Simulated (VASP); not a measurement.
Set up this calculation in VASP 6.6.1, as the native input.

```
Task                   : relaxation of cell and atoms
Functional             : PBE
Potentials or basis    : VASP PAW PBE potentials, release 64 (Au, Sb)
Cutoff                 : 600 eV
k mesh                 : 10 × 10 × 10
Occupations            : fermi-dirac, width 0.08 eV
Spin                   : no spin polarisation
Dipole correction      : no
Further INCAR settings : ALGO = Normal; EDIFF = 1e-06; IBRION = 2; EDIFFG = -0.005; NSW = 100; ISIF = 3
```

The structure of SbAu (zincblende type) lies in POSCAR:

```
SbAu
1.0
    0.0000000000      3.2195088072      3.2195088072
    3.2195088072      0.0000000000      3.2195088072
    3.2195088072      3.2195088072      0.0000000000
Au Sb
1 1
Direct
    0.0000000000      0.0000000000      0.0000000000
    0.2500000000      0.2500000000      0.2500000000
```

These files were run (other wordings do the same):

INCAR

```
SYSTEM = SbAu
  PREC = Accurate
  ENCUT = 600
  EDIFF = 1E-6
  ISMEAR = -1
  SIGMA = 0.08
  LREAL = .False.
  LASPH = .True.
  NELM = 100
  ALGO = Normal
  ISIF = 3
  LWAVE = .False.
  LCHARG = .False.
  GGA = PE
  IBRION = 2
  NSW = 100
  EDIFFG = -0.005
```

KPOINTS

```
Automatic mesh
0
Gamma
  10 10 10
  0 0 0
```

Potentials or basis: VASP PAW PBE potentials, release 64 (Au, Sb).

Run with:

```bash
$ cat potpaw_PBE.64/Au/POTCAR potpaw_PBE.64/Sb/POTCAR > POTCAR
$ mpirun -np 1 vasp_std > vasp.out
```

It gave:

- Relaxed volume: 29.98 Å³/atom
- Relaxed cell: a = 4.393 Å, b = 4.393 Å, c = 4.393 Å, α = 60.00°, β = 60.00°, γ = 60.00°
- Space group after relaxing (to 0.1 Å): F-43m (No. 216)
- Energy gained by relaxing: 55.6 meV/atom
- Ionic steps: 3
- Pressure after relaxing: 0.0 GPa
- Band gap on the k mesh: zero (bands 8 and 9 overlap by 3.68 eV)

Caveat: spin-orbit coupling is left out, which moves the levels of the heavy elements.

Wall time 110 s on 1 thread of Intel Xeon 8481C (shared host), peak memory 0.24 GiB.
